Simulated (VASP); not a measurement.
A run of VASP 6.6.1:

The input POSCAR:

```
SnBrF
1.0
    4.0614177034      0.0000000000      0.0000000000
   -2.0307088517      3.5172909065      0.0000000000
    0.0000000000      0.0000000000     29.0826357952
Sn F Br
1 1 1
Direct
    0.0000000000      0.0000000000      0.3231393345
    0.3333333333      0.6666666667      0.3447059614
    0.6666666667      0.3333333333      0.2605437329
```

INCAR.step1

```
PREC = Accurate
ENCUT = 520
EDIFF = 1E-5
ISMEAR = 0
SIGMA = 0.01
LREAL = F
LASPH = T
NELM = 120
ALGO = Normal
ISIF = 2
LWAVE = T
LCHARG = F
LDIPOL = T
IDIPOL = 3
DIPOL = 0.5 0.5 0.309
GGA = PE
NBANDS = 21
GGA_COMPAT = F
NELMDL = -8
```

The input INCAR.step2:

```
PREC = Accurate
ENCUT = 520
EDIFF = 1E-6
ISMEAR = 0
SIGMA = 0.01
LREAL = F
LASPH = T
NELM = 120
ALGO = Normal
ISIF = 2
LWAVE = F
LCHARG = F
LDIPOL = T
IDIPOL = 3
DIPOL = 0.5 0.5 0.309
GGA = PE
LHFCALC = T
HFSCREEN = 0.2079
PRECFOCK = Normal
ISTART = 1
NBANDS = 21
GGA_COMPAT = F
```

Contents of KPOINTS:

```
regular mesh
0
Gamma
  6 6 1
```

Potentials or basis: VASP PAW PBE potentials, release 64 (Sn_d, F, Br).

Run with:

```sh
$ cat potpaw_PBE.64/Sn_d/POTCAR potpaw_PBE.64/F/POTCAR potpaw_PBE.64/Br/POTCAR > POTCAR
$ cp INCAR.step1 INCAR
$ mpirun -np 1 vasp_std > vasp.out
$ cp INCAR.step2 INCAR
$ mpirun -np 1 vasp_std > vasp.out
```

Hardware: 1 thread of Intel Xeon 8259CL (shared host).

**Question.** How long does it take, and how much memory?

**Answer.** Wall time 75 min on 1 thread of Intel Xeon 8259CL, on a shared host, peak memory 0.72 GiB. Counts: k points 7.
